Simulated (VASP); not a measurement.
**MnO: single point with HF**

The system is MnO.

```
CELL_PARAMETERS angstrom
0.00000 2.25317 2.25317
2.25317 0.00000 2.25317
2.25317 2.25317 0.00000
ATOMIC_POSITIONS crystal
Mn 0.00000 0.00000 0.00000
O 0.50000 0.50000 0.50000
```

```json
{"Program": "VASP 6.6.1", "Task": "single point", "Functional": "HF", "Potentials or basis": "VASP PAW PBE potentials, release 64 (Mn_pv, O)", "Cutoff": "520 eV", "k mesh": "5 × 5 × 5", "Occupations": "fermi-dirac, width 0.05 eV", "Spin": "collinear spin, ferromagnetic start", "Starting moments": "[4.0, 0.0] μB"}
```

```
Pressure                                              : 1.8 GPa
Band gap on the k mesh                                : 11.03 eV (least direct gap 12.30 eV)
Net moment                                            : 5.00 μB per cell
Site moments                                          : Mn +4.73; O +0.12 μB
Valence electrons inside the program's atomic spheres : Mn 11.25; O 5.15
```

Levels at points of the mesh, in eV from the valence-band top:
Spin up:
| k point | band 8 | band 9 | band 10 | band 11 | band 12 | band 13 | band 14 | band 15 | band 16 | band 17 |
| --- | --- | --- | --- | --- | --- | --- | --- | --- | --- | --- |
| (0.00, 0.00, 0.00) | -5.80 | -5.80 | -2.19 | -2.19 | -2.19 | 11.03 | 26.18 | 28.54 | 28.54 | 28.54 |
Spin down:
| k point | band 3 | band 4 | band 5 | band 6 | band 7 | band 8 | band 9 | band 10 | band 11 | band 12 |
| --- | --- | --- | --- | --- | --- | --- | --- | --- | --- | --- |
| (0.00, 0.00, 0.00) | -49.32 | -23.62 | -1.27 | -1.27 | -1.27 | 12.52 | 17.43 | 17.43 | 17.43 | 19.05 |

Run time: 17 min on 1 thread of Intel(R) Xeon(R) 6975P-C (Granite Rapids), on a shared host, peak memory 0.15 GiB.

Caveat: the k points lie up to 0.48 Å⁻¹ apart; the PAW data sets were made with another functional, which shifts forces and pressure a little; an odd mesh through Γ misses points on the zone boundary, where band edges can lie; a cell with one magnetic atom can't hold antiferromagnetic order, which such compounds often take.
